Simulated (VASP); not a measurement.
Crystal: BN.

```
B N
1.0
     0.00000    1.81795    1.81795
     1.81795    0.00000    1.81795
     1.81795    1.81795    0.00000
B N
1 1
Direct
  0.50000 0.50000 0.50000
  0.00000 0.00000 0.00000
```

This cell differs from its parent crystal: Al replaced by B, lengths x 0.884, strained.

Base run:

| Quantity | Value |
| --- | --- |
| Program | VASP 6.6.1 |
| Functional | PBE |
| Potentials or basis | VASP PAW PBE potentials, release 64 (B, N) |
| Cutoff | 600 eV |
| k mesh | 16 × 16 × 16 |
| Occupations | gaussian, width 0.02 eV |
| Spin | no spin polarisation |

Its results: band gap on the k mesh 0.39 eV (least direct gap 5.39 eV); pressure -34.4 GPa.

The run is repeated on the same cell with these changes: k mesh from 16 × 16 × 16 to 8 × 8 × 8; occupations from gaussian, width 0.02 eV to gaussian, width 0.1 eV. What comes out?

Band gap on the k mesh 0.45 eV (least direct gap 5.39 eV); pressure -34.4 GPa.

Caveats: the cell stands under tension; semilocal functionals underestimate gaps, and a narrow one can read as zero.

A k mesh can miss the band edges.

Timing: of two timed runs behind this (PBE single point; inputs of 2 atoms), the shorter took 4.3 s of wall time and the longer 13 s, on one MPI rank of Intel Xeon Platinum 8488C (Sapphire Rapids). Launch command: `mpirun -np 1 vasp_std > vasp.out`. The hosts were shared with other jobs.
